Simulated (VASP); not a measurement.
A run of VASP 6.6.1 is set up as follows.

File POSCAR:

```
ZnSnP2
1.0
    4.0052248081      0.0000000000      0.0000000000
    0.0000000000      4.0052248081      0.0000000000
    0.0000000000      0.0000000000      5.6299616890
Zn Sn P
1 1 2
Direct
    0.0000000000      0.0000000000      0.0000000000
    0.5000000000      0.5000000000      0.5000000000
    0.0000000000      0.5000000000      0.2269203655
    0.5000000000      0.0000000000      0.7730796345
```

File INCAR.step1:

```
PREC     = Accurate       # precision mode
ENCUT    = 400            # plane-wave cutoff, eV
EDIFF    = 1E-5           # SCF threshold, eV
ISMEAR   = 0              # smearing method
SIGMA    = 0.01           # smearing width, eV
LREAL    = F              # projectors in reciprocal space
LASPH    = T              # aspherical terms in the spheres
NELM     = 120            # most SCF steps
ALGO     = Normal         # electronic algorithm
ISIF     = 2              # what is computed and relaxed
LWAVE    = T              # write WAVECAR
LCHARG   = F              # write CHGCAR
GGA      = PE             # functional
NBANDS   = 26             # bands
GGA_COMPAT= F
```

INCAR.step2

```
PREC     = Accurate       # precision mode
ENCUT    = 400            # plane-wave cutoff, eV
EDIFF    = 1E-6           # SCF threshold, eV
ISMEAR   = 0              # smearing method
SIGMA    = 0.01           # smearing width, eV
LREAL    = F              # projectors in reciprocal space
LASPH    = T              # aspherical terms in the spheres
NELM     = 120            # most SCF steps
ALGO     = Normal         # electronic algorithm
ISIF     = 2              # what is computed and relaxed
LWAVE    = F              # write WAVECAR
LCHARG   = F              # write CHGCAR
GGA      = PE             # functional
LHFCALC  = T              # exact exchange
HFSCREEN = 0.2079         # screening, 1/A
PRECFOCK = Normal       
ISTART   = 1            
NBANDS   = 26             # bands
GGA_COMPAT= F
```

File KPOINTS:

```
Automatic mesh
0
Gamma
  4 4 2
```

Potentials or basis: VASP PAW PBE potentials, release 64 (Zn, Sn_d, P).

Command:

```bash
$ cat potpaw_PBE.64/Zn/POTCAR potpaw_PBE.64/Sn_d/POTCAR potpaw_PBE.64/P/POTCAR > POTCAR
$ cp INCAR.step1 INCAR
$ mpirun -np 1 vasp_std > vasp.out
$ cp INCAR.step2 INCAR
$ mpirun -np 1 vasp_std > vasp.out
```

Q: Predict the largest force.

A: 0.251 eV/Å.

Q: Estimate the band gap on the k mesh.

A: 1.32 eV (least direct gap 1.38 eV).

Q: Predict the pressure.

A: 0.2 GPa.

Stress tensor (GPa, compression positive):
```
 0.56  0.00  0.00
 0.00  0.56  0.00
 0.00  0.00 -0.43
```

Caveat: the k points lie up to 0.56 Å⁻¹ apart; the PAW data sets were made with another functional, which shifts forces and pressure a little; spin-orbit coupling is left out, which moves the levels of the heavy elements. A k mesh can miss the band edges.

Timing: the HSE06 single point behind this (4 atoms in its input) needed 19 min on one MPI rank of AMD EPYC 7R43 (Zen 3). The host was shared, so the time is rough.
